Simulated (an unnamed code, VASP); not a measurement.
## LiF: VASP beside the unnamed code

The input INCAR:

```
PREC = Accurate
ENCUT = 750
EDIFF = 1E-6
ISMEAR = -1
SIGMA = 0.03
LREAL = F
LASPH = T
NELM = 120
ALGO = Normal
ISIF = 2
LWAVE = F
LCHARG = F
NBANDS = 12
GGA_COMPAT = F
```

The input KPOINTS:

```
Automatic mesh
0
Gamma
  10 10 10
```

POSCAR

```
LiF
1.0
    0.0000000000      2.0140000000      1.9938600000
    2.0140000000      0.0000000000      1.9938600000
    2.0140000000      2.0140000000      0.0000000000
Li F
1 1
Direct
    0.0000000000      0.0000000000      0.0000000000
    0.5000000000      0.5000000000      0.5000000000
```

Input for the unnamed code:

```yaml
crystal:
  lattice:
    - [0.0, 2.014, 1.99386]
    - [2.014, 0.0, 1.99386]
    - [2.014, 2.014, 0.0]
  atoms:
    - { symbol: Li, position: [0.0, 0.0, 0.0] }
    - { symbol: F, position: [0.5, 0.5, 0.5] }
kpoints:
  mp_grid: { grid: [10, 10, 10] }
  band_path:
    path:
      - [0.0, 0.0, 0.0]
      - [0.0, 0.5, 0.5]
      - [0.25, 0.75, 0.5]
      - [0.0, 0.5, 0.0]
      - [0.0, 0.0, 0.0]
      - [0.5, 0.5, 0.0]
      - [0.3775380063, 0.6224619937, 0.0]
      - [-0.3775380063, 0.3775380063, 0.0]
      - [0.0, 0.0, 0.0]
    npoints: 5
scf:
  occupations: { method: fermi_dirac, width: 0.03 }
hamiltonian:
  xc: lda
  pseudopotentials: { kind: all_electron, lapw: { basis_error: 0.00025 } }
output:
  forces: true
  stress: true
  eigenvalues: true
```

Change from the starting cell: zz strain of -1 %.

Alike in both runs: task single point; functional LDA; k mesh 10 × 10 × 10; occupations fermi-dirac, width 0.03 eV; no spin polarisation.

|  | VASP | unnamed code |
| --- | --- | --- |
| version | VASP 6.6.1 | unnamed code |
| potentials or method | VASP PAW LDA potentials, release 64 (Li_sv, F), cutoff 750 eV | all-electron LAPW, scalar-relativistic |

The unnamed code gave:

| Property | Result |
| --- | --- |
| gap on the k mesh at the Fermi level (eV) | 8.90 |
| pressure (GPa) | -5.8 |
| traceless stress, the component that is largest in VASP (GPa) | 0.44 |

**Question.** Which values does VASP return?

**Answer.** gap on the k mesh at the Fermi level (eV): 8.91; pressure (GPa): -6.3; traceless stress, the component that is largest in VASP (GPa): 0.44.

LDA's correlation is that of Perdew and Zunger in VASP and of Perdew and Wang (1992) in the unnamed code. The unnamed code ran all-electron here, and VASP with PAW potentials.

Time and hardware:

|  | VASP | unnamed code |
| --- | --- | --- |
| wall time | not given | 8.2 s |
| run on | 1 core | 1 thread |
| processor | Intel Xeon 8259CL | Arm Neoverse V2 |
| launch command | `mpirun -np 1 vasp_std > vasp.out` | `dft run input.yaml --threads 1 --pin off --max-ram 3072MiB --backend cpu --events-out ev --progress --plain --runs-dir out` |

Each run was timed once on a host shared with other jobs, which can slow it. A time includes anything else that the run computed. The unnamed code was a development build.
